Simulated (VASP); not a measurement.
Here is a VASP 6.6.1 calculation.

The input INCAR:

```
SYSTEM = P
PREC = Accurate ; ENCUT = 520
EDIFF = 1E-7 ; ISMEAR = 0
SIGMA = 0.03 ; LREAL = .FALSE.
LASPH = .TRUE. ; NELM = 60
ALGO = Normal ; ISIF = 2
LWAVE = .FALSE. ; LCHARG = .FALSE.
GGA = PE ; NBANDS = 30
```

File KPOINTS:

```
Automatic mesh
0
G
  10 7 3
  0 0 0
```

POSCAR

```
P
1.0
   -3.3104324909      0.0000000000      0.0000000000
    0.0000000000      0.0000000000     -4.5577726732
    0.0000000000    -10.9854350009      0.0000000000
P
8
Direct
    0.0000000000      0.0862797555      0.8671214194
    0.5000000000      0.0862797555      0.3534669760
    0.0000000000      0.4137202445      0.3534669760
    0.5000000000      0.4137202445      0.8671214194
    0.0000000000      0.9137202445      0.6738419107
    0.5000000000      0.9137202445      0.1601874673
    0.0000000000      0.5862797555      0.1601874673
    0.5000000000      0.5862797555      0.6738419107
```

Potentials or basis: VASP PAW PBE potentials, release 64 (P).

Run with:

```console
$ cat potpaw_PBE.64/P/POTCAR > POTCAR
$ mpirun -np 1 vasp_std > vasp.out
```

Problem. Predict the band gap on the k mesh.

Solution. 0.08 eV.

Problem. What does it give for the pressure?

Solution. -0.1 GPa.

Problem. Estimate the largest force.

Solution. 0.074 eV/Å.

Forces in eV/Å, atoms in the order of the input:
```
P    0.000  0.073 -0.012
P    0.000  0.021 -0.036
P    0.000  0.021  0.036
P    0.000  0.073  0.012
P    0.000 -0.021  0.036
P    0.000 -0.073  0.012
P    0.000 -0.073 -0.012
P    0.000 -0.021 -0.036
```

Caveat: the cell differs from its parent crystal (the distance across one plane changed); this functional lacks dispersion, which binds layers or chains, so the pressure and a relaxed spacing across them are unreliable. A k mesh can miss the band edges.

Time and hardware: the PBE single point behind this (8 atoms in its input) took 4.5 min of wall time on one MPI rank of Intel Xeon Platinum 8488C (Sapphire Rapids). The host was shared with other jobs, which can slow a run.
